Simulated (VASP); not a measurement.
# Cr (Im-3m) in VASP: further runs

Cr is run at these levels: PBE; tasks: single point.

Program: VASP 6.6.1. These are calculated values, not measurements. Logs are shortened: lines on timing, memory, paths and dates and some standing lists are left out, and cuts for length are marked.

## (1) The cell of the first run

It takes space group Im-3m (No. 229, cubic). Conventional cell: a = 3.008 Å, b = 3.008 Å, c = 3.008 Å, α = 90.00°, β = 90.00°, γ = 90.00°. Cr (site symmetry m-3m) has 14 Cr at 2.60 to 3.01 Å within 3.4 Å.

## (2) Single point, PBE, collinear spin, antiferromagnetic start

File INCAR:

```
PREC     = Accurate       # precision mode
ENCUT    = 500            # plane-wave cutoff, eV
EDIFF    = 1E-6           # SCF threshold, eV
ISMEAR   = 0              # smearing method
SIGMA    = 0.1            # smearing width, eV
LREAL    = False          # projectors in reciprocal space
LASPH    = True           # aspherical terms in the spheres
NELM     = 200            # most SCF steps
ALGO     = Normal         # electronic algorithm
ISIF     = 2              # what is computed and relaxed
LWAVE    = False          # write WAVECAR
LCHARG   = False          # write CHGCAR
ISPIN    = 2              # spin polarisation
MAGMOM   = -3 3           # initial moments
LORBIT   = 11             # projections on sites
LMAXMIX  = 4              # l up to which the mixer works
GGA      = PE             # functional
NBANDS   = 23             # bands
GGA_COMPAT= False
```

File KPOINTS:

```
regular mesh
0
Gamma
  1 1 1
```

File POSCAR:

```
Cr
1.0
    3.0079683006      0.0000000000      0.0000000000
    0.0000000000      3.0079683006      0.0000000000
    0.0000000000      0.0000000000      3.0079683006
Cr
2
Direct
    0.0000000000      0.0000000000      0.0000000000
    0.5000000000      0.5000000000      0.5000000000
```

Potentials or basis: VASP PAW PBE potentials, release 64 (Cr_pv).

The run is started by

```sh
cat potpaw_PBE.64/Cr_pv/POTCAR > POTCAR
mpirun -np 1 vasp_gam > vasp.out
```

OUTCAR:

```text
PREC = Accurate
   ENCUT = 500
   EDIFF = 1E-6
   ISMEAR = 0
   LREAL = False
   LASPH = True
   NELM = 200
   ISIF = 2
   ISPIN = 2
   LORBIT = 11
   GGA = PE

 ion  position               nearest neighbor table
   1  0.000  0.000  0.000-   2 2.60   2 2.60   2 2.60   2 2.60   2 2.60   2 2.60   2 2.60   2 2.60

   2  0.500  0.500  0.500-   1 2.60   1 2.60   1 2.60   1 2.60   1 2.60   1 2.60   1 2.60   1 2.60

  LATTYP: Found a simple cubic cell.
 ALAT       =     3.0079683006

  Lattice vectors:

 A1 = (   3.0079683006,   0.0000000000,   0.0000000000)
 A2 = (   0.0000000000,   3.0079683006,   0.0000000000)
 A3 = (   0.0000000000,   0.0000000000,   3.0079683006)

Analysis of symmetry for initial positions (statically):
=====================================================================
 Subroutine PRICEL returns following result:

  LATTYP: Found a body centered cubic cell.
 ALAT       =     3.0079683006

  Lattice vectors:

 A1 = (   1.5039841503,   1.5039841503,  -1.5039841503)
 A2 = (  -1.5039841503,   1.5039841503,   1.5039841503)
 A3 = (   1.5039841503,  -1.5039841503,   1.5039841503)

   2 primitive cells build up your supercell.

 Routine SETGRP: Setting up the symmetry group for a
 simple cubic supercell.

 Subroutine GETGRP returns: Found 48 space group operations
 (whereof 48 operations were pure point group operations)
 out of a pool of 48 trial point group operations.

The static configuration has the point symmetry O_h .

Analysis of symmetry for dynamics (positions and initial velocities):
=====================================================================
 Subroutine PRICEL returns following result:

  LATTYP: Found a body centered cubic cell.
 ALAT       =     3.0079683006

  Lattice vectors:

 A1 = (   1.5039841503,   1.5039841503,  -1.5039841503)
 A2 = (  -1.5039841503,   1.5039841503,   1.5039841503)
 A3 = (   1.5039841503,  -1.5039841503,   1.5039841503)

   2 primitive cells build up your supercell.

 Routine SETGRP: Setting up the symmetry group for a
 simple cubic supercell.

 Subroutine GETGRP returns: Found 48 space group operations
 (whereof 48 operations were pure point group operations)
 out of a pool of 48 trial point group operations.

The dynamic configuration has the point symmetry O_h .

Analysis of structural, dynamic, and magnetic symmetry:
=====================================================================
 Subroutine PRICEL returns following result:

  LATTYP: Found a body centered cubic cell.
 ALAT       =     3.0079683006

  Lattice vectors:

 A1 = (   1.5039841503,   1.5039841503,  -1.5039841503)
 A2 = (  -1.5039841503,   1.5039841503,   1.5039841503)
 A3 = (   1.5039841503,  -1.5039841503,   1.5039841503)

   2 primitive cells build up your supercell.

 Routine SETGRP: Setting up the symmetry group for a
 simple cubic supercell.

 Subroutine GETGRP returns: Found 48 space group operations
 (whereof 48 operations were pure point group operations)
 out of a pool of 48 trial point group operations.

The overall configuration has the point symmetry O_h .

 Subroutine INISYM returns: Found 48 space group operations
 (whereof 48 operations are pure point group operations),
 and found     2 'primitive' translations

----------------------------------------------------------------------------------------

                                     Primitive cell

  volume of cell :      13.6079

  direct lattice vectors                    reciprocal lattice vectors
     1.503984150  1.503984150 -1.503984150     0.332450312  0.332450312  0.000000000
    -1.503984150  1.503984150  1.503984150    -0.000000000  0.332450312  0.332450312
     1.503984150 -1.503984150  1.503984150     0.332450312  0.000000000  0.332450312

  length of vectors
     2.604976962  2.604976962  2.604976962     0.470155740  0.470155740  0.470155740

  position of ions in fractional coordinates (direct lattice)
     0.000000000  0.000000000  0.000000000

  ion indices of the primitive-cell ions
   primitive index   ion index
                 1           1

----------------------------------------------------------------------------------------

 KPOINTS: regular mesh

Automatic generation of k-mesh.
 Grid dimensions read from file:
 generate k-points for:    1    1    1

 Generating k-lattice:

  Cartesian coordinates                     Fractional coordinates (reciprocal lattice)
     0.332450312  0.000000000  0.000000000     1.000000000  0.000000000  0.000000000
     0.000000000  0.332450312  0.000000000     0.000000000  1.000000000  0.000000000
     0.000000000  0.000000000  0.332450312     0.000000000  0.000000000  1.000000000

  Length of vectors
     0.332450312  0.332450312  0.332450312

  Shift w.r.t. Gamma in fractional coordinates (k-lattice)
     0.000000000  0.000000000  0.000000000

 Subroutine IBZKPT returns following result:
 ===========================================

 Found      1 irreducible k-points:

 Following reciprocal coordinates:
            Coordinates               Weight
  0.000000  0.000000  0.000000      1.000000
   k-points           NKPTS =      1   k-points in BZ     NKDIM =      1   number of bands    NBANDS=     23
   number of dos      NEDOS =    301   number of ions     NIONS =      2
   total plane-waves  NPLWV =  13824
   dimension x,y,z NGX =    24 NGY =   24 NGZ =   24
   dimension x,y,z NGXF=    48 NGYF=   48 NGZF=   48
   ions per type =               2
   NGX,Y,Z   is equivalent  to a cutoff of  13.26, 13.26, 13.26 a.u.
   NGXF,Y,Z  is equivalent  to a cutoff of  26.53, 26.53, 26.53 a.u.
 SYSTEM =  unknown system
   PREC   = accura    normal or accurate (medium, high low for compatibility)
   ISTART =      0    job   : 0-new  1-cont  2-samecut
   ICHARG =      2    charge: 1-file 2-atom 10-const
   ISPIN  =      2    spin polarized calculation?
   LNONCOLLINEAR =      F non collinear calculations
   LSORBIT =      F    spin-orbit coupling
   LASPH  =      T    aspherical Exc in radial PAW
   ENCUT  =  500.0 eV  36.75 Ry    6.06 a.u.   5.48  5.48  5.48*2*pi/ulx,y,z
   NELM   =    200;   NELMIN=  2; NELMDL= -5     # of ELM steps
   EDIFF  = 0.1E-05   stopping-criterion for ELM
   LREAL  =      F    real-space projection
   EDIFFG = 0.1E-04   stopping-criterion for IOM
   NSW    =      0    number of steps for IOM
   IBRION =     -1    ionic relax: 0-MD 1-quasi-New 2-CG
   NFREE  =      0    steps in history (QN), initial steepest desc. (CG)
   ISIF   =      2    stress and relaxation
   ISYM   =      2    0-nonsym 1-usesym 2-fastsym
   POTIM  = 0.5000    time-step for ionic-motion
   TEBEG  =    0.0;   TEEND  =   0.0 temperature during run
   PSTRESS=    0.0 pullay stress
   NELECT =      24.0000    total number of electrons
   NUPDOWN=      -1.0000    fix difference up-down
   EMIN   =  10.00;   EMAX   =-10.00  energy-range for DOS
   EFERMI =   0.00;   METHOD = LEGACY
   ISMEAR =     0;   SIGMA  =   0.10  broadening in eV -4-tet -1-fermi 0-gaus
   EFERMI_NEDOS =   21; number of points for ismear=-14 and -15
   IALGO  =     38    algorithm
   IMIX   =      4    mixing-type and parameters
     AMIX     =   0.40;   BMIX     =  1.00
     AMIX_MAG =   1.60;   BMIX_MAG =  1.00
  volume/ion in A,a.u.               =      13.61        91.83
  Fermi-wavevector in a.u.,A,eV,Ry     =   1.569900  2.966681 33.532728  2.464586
  Thomas-Fermi vector in A             =   2.671714
   LORBIT       =     11    0 simple, 1 ext, 2 COOP (PROOUT), +10 PAW based schemes
   GGA     = PE    functional components
   LHFCALC =     F    Hartree Fock is set to
   AEXX    =    0.0000 exact exchange contribution
   IVDW    =     0    specifies the selected vdW correction
   LEPSILON=     F    determine dielectric tensor
   LRPA    =     F    only Hartree local field effects (RPA)
 spin polarized calculation
 Gauss-broadening in eV      SIGMA  =   0.10
  energy-cutoff  :      500.00
  volume of cell :       27.22
 maximum number of plane-waves:       370
 NGX is ok and might be reduce to    24
   NGX = 11   NGY = 11   NGZ = 11

 number of electron      23.9999989 magnetization      -0.0000000

 number of electron      23.9999989 magnetization       0.0000000

 Free energy of the ion-electron system (eV)
  ---------------------------------------------------
  ext. energy  EPLUGINS =         0.00000000
  ---------------------------------------------------
  free energy    TOTEN  =       -25.71721382 eV

  energy without entropy =      -25.71721382  energy(sigma->0) =      -25.71721382

 E-fermi :   9.2804     XC(G=0): -12.5269

 val. band max:        8.7907620680   @ k =   0.0000   0.0000   0.0000
 cond. band min:      11.0862652027   @ k =   0.0000   0.0000   0.0000
 fundamental gap:      2.2955031347
 Fermi energy:         9.2803635087

 spin component 1

 k-point     1 :       0.0000    0.0000    0.0000
  band No.  band energies     occupation
      1     -33.9254      1.00000
      2     -33.9253      1.00000
      3     -33.9253      1.00000
      4     -31.4556      1.00000
      5     -31.4556      1.00000
      6     -31.4556      1.00000
[... 15 lines left out ...]
     22      19.6174      0.00000
     23      24.8479      0.00000
 Fermi energy:         9.2803635087

 spin component 2

 k-point     1 :       0.0000    0.0000    0.0000
  band No.  band energies     occupation
      1     -33.9254      1.00000
      2     -33.9253      1.00000
      3     -33.9253      1.00000
      4     -31.4556      1.00000
      5     -31.4556      1.00000
      6     -31.4556      1.00000
[... 15 lines left out ...]
     22      19.6174      0.00000
     23      24.8479      0.00000

------------------------ aborting loop because EDIFF is reached ----------------------------------------

  FORCE on cell =-STRESS in cart. coord.  units (eV):
  Direction    XX          YY          ZZ          XY          YZ          ZX
  --------------------------------------------------------------------------------------
  -------------------------------------------------------------------------------------
  Total       -7.2098951     -7.2098951     -7.2098951      0.0000000      0.0000000     -0.0000000
  in kB     -424.4433800   -424.4433800   -424.4433800      0.0000000      0.0000000     -0.0000000
  external PRESSURE =    -424.4433800 kB  Pullay stress =       0.0000000 kB

 VOLUME and BASIS-vectors are now :
 -----------------------------------------------------------------------------
  energy-cutoff  :      500.00
  volume of cell :       27.22
      direct lattice vectors                 reciprocal lattice vectors
     3.007968301  0.000000000  0.000000000     0.332450312  0.000000000  0.000000000
     0.000000000  3.007968301  0.000000000     0.000000000  0.332450312  0.000000000
     0.000000000  0.000000000  3.007968301     0.000000000  0.000000000  0.332450312

 POSITION                                       TOTAL-FORCE (eV/Angst)
 -----------------------------------------------------------------------------------
      0.00000      0.00000      0.00000        -0.000000     -0.000000     -0.000000
      1.50398      1.50398      1.50398         0.000000      0.000000      0.000000
 -----------------------------------------------------------------------------------
    total drift:                                0.000000      0.000000     -0.000000

  FREE ENERGIE OF THE ION-ELECTRON SYSTEM (eV)
  ---------------------------------------------------
  free  energy   TOTEN  =       -25.7172138247 eV

  energy  without entropy=      -25.7172138247  energy(sigma->0) =      -25.71721382

 total charge

# of ion       s       p       d       tot
------------------------------------------
    1        0.516   5.970   4.434  10.919
    2        0.516   5.970   4.434  10.919
--------------------------------------------------
tot          1.031  11.940   8.867  21.839

 magnetization (x)

# of ion       s       p       d       tot
------------------------------------------
    1       -0.030   0.000  -2.408  -2.438
    2        0.030  -0.000   2.408   2.438
--------------------------------------------------
tot          0.000   0.000  -0.000  -0.000
```

Run time: 15 s. Hardware: 1 thread of Intel Xeon 8259CL, shared host; peak memory 0.14 GiB.

The run converged, but its numbers aren't listed here, since they failed a check.

Caveat: the k points lie up to 2.09 Å⁻¹ apart; the mesh shows a gap though the element is a metal.

## (3) Single point, PBE, collinear spin, zero start

This run uses another cell than the first one, of 13.08 Å³/atom, 0.962 times its volume.

File INCAR:

```
SYSTEM = Cr
PREC     = Accurate       ! precision mode
ENCUT    = 500            ! plane-wave cutoff, eV
EDIFF    = 1E-6           ! SCF threshold, eV
ISMEAR   = 0              ! smearing method
SIGMA    = 0.1            ! smearing width, eV
LREAL    = .False.        ! projectors in reciprocal space
LASPH    = .True.         ! aspherical terms in the spheres
NELM     = 200            ! most SCF steps
ALGO     = Normal         ! electronic algorithm
ISIF     = 2              ! what is computed and relaxed
LWAVE    = .False.        ! write WAVECAR
LCHARG   = .False.        ! write CHGCAR
ISPIN    = 2              ! spin polarisation
MAGMOM   = 0 0            ! initial moments
LORBIT   = 11             ! projections on sites
LMAXMIX  = 4              ! l up to which the mixer works
GGA      = PE             ! functional
NBANDS   = 23             ! bands
GGA_COMPAT= .False.
```

File KPOINTS:

```
regular mesh
0
Gamma
  2 2 2
  0 0 0
```

File POSCAR:

```
Cr
1.0
    2.9688993551      0.0000000000      0.0000000000
    0.0000000000      2.9688993551      0.0000000000
    0.0000000000      0.0000000000      2.9688993551
Cr
2
Direct
    0.0000000000      0.0000000000      0.0000000000
    0.5000000000      0.5000000000      0.5000000000
```

Potentials or basis: VASP PAW PBE potentials, release 64 (Cr_pv).

The run is started by

```sh
cat potpaw_PBE.64/Cr_pv/POTCAR > POTCAR
mpirun -np 1 vasp_std > vasp.out
```

Wall time 17 s (1 thread of Intel Xeon 8259CL, shared host); peak memory 0.14 GiB.

Results (log left out):

```yaml
Free_energy: -17.3449 eV
Pressure: -23.3 GPa
Band_gap_on_the_k_mesh: zero (filled and empty bands overlap)
Net_moment: 0.00 μB per cell
Valence_electrons_inside_the_program's_atomic_spheres: Cr 10.92
```

Levels at points of the mesh, in eV from the Fermi level:
Spin up:
```tsv
k point	band 8	band 9	band 10	band 11	band 12	band 13	band 14	band 15	band 16	band 17
(0.00, 0.00, 0.00)	-3.80	-3.80	-0.72	-0.72	-0.72	1.09	1.09	2.23	2.23	2.23
(0.50, 0.00, 0.00)	-4.17	-1.54	-1.54	-0.33	-0.33	-0.33	-0.33	0.68	0.68	2.13
(0.50, 0.50, 0.00)	-4.11	-2.11	-2.11	0.32	0.32	1.07	1.07	1.39	1.39	2.57
(0.50, 0.50, 0.50)	-2.19	-2.19	-2.19	-2.19	-2.19	1.44	1.44	1.44	1.44	7.69
```
Spin down:
```tsv
k point	band 8	band 9	band 10	band 11	band 12	band 13	band 14	band 15	band 16	band 17
(0.00, 0.00, 0.00)	-3.80	-3.80	-0.72	-0.72	-0.72	1.09	1.09	2.23	2.23	2.23
(0.50, 0.00, 0.00)	-4.17	-1.54	-1.54	-0.33	-0.33	-0.33	-0.33	0.68	0.68	2.13
(0.50, 0.50, 0.00)	-4.11	-2.11	-2.11	0.32	0.32	1.07	1.07	1.39	1.39	2.57
(0.50, 0.50, 0.50)	-2.19	-2.19	-2.19	-2.19	-2.19	1.44	1.44	1.44	1.44	7.69
```

Caveat: the k points lie up to 1.06 Å⁻¹ apart.

## (4) Single point, PBE, collinear spin, antiferromagnetic start

This run uses another cell than the first one, of 13.08 Å³/atom, 0.962 times its volume.

File INCAR:

```
SYSTEM = Cr
  PREC = Accurate
  ENCUT = 500
  EDIFF = 1E-6
  ISMEAR = 0
  SIGMA = 0.1
  LREAL = .False.
  LASPH = .True.
  NELM = 200
  ALGO = Normal
  ISIF = 2
  LWAVE = .False.
  LCHARG = .False.
  ISPIN = 2
  MAGMOM = -3 3
  LORBIT = 11
  LMAXMIX = 4
  GGA = PE
  NBANDS = 23
  NELECT = 24.5
  GGA_COMPAT = .False.
```

File KPOINTS:

```
regular mesh
0
Gamma
  3 3 3
  0 0 0
```

POSCAR is that of step 3.

The run is started by

```sh
cat potpaw_PBE.64/Cr_pv/POTCAR > POTCAR
mpirun -np 1 vasp_std > vasp.out
```

It took 20 s on 1 thread of Intel Xeon 8259CL, shared host; peak memory 0.14 GiB.

The run converged. Its results:

| Item | Value |
| --- | --- |
| Free energy | -14.2413 eV |
| Net moment | 0.00 μB per cell |
| Site moments | Cr -1.74, +1.74 μB |
| Valence electrons inside the program's atomic spheres | Cr 11.01 |

Levels at points of the mesh, in eV from the Fermi level:
Spin up:
```
           k point  band 8  band 9  band 10  band 11  band 12  band 13  band 14  band 15  band 16  band 17
(0.00, 0.00, 0.00)   -4.35   -4.35    -1.46    -1.46    -1.46     0.64     0.64     1.99     1.99     1.99
```
Spin down:
| k point | band 8 | band 9 | band 10 | band 11 | band 12 | band 13 | band 14 | band 15 | band 16 | band 17 |
| --- | --- | --- | --- | --- | --- | --- | --- | --- | --- | --- |
| (0.00, 0.00, 0.00) | -4.35 | -4.35 | -1.46 | -1.46 | -1.46 | 0.64 | 0.64 | 1.99 | 1.99 | 1.99 |

Caveat: the k points lie up to 0.71 Å⁻¹ apart; the cell carries a net charge on a neutralising background, which shifts energy and pressure; the cell is charged against a uniform background, so pressure and absolute levels hang on convention.

[end of part 1 of 2]
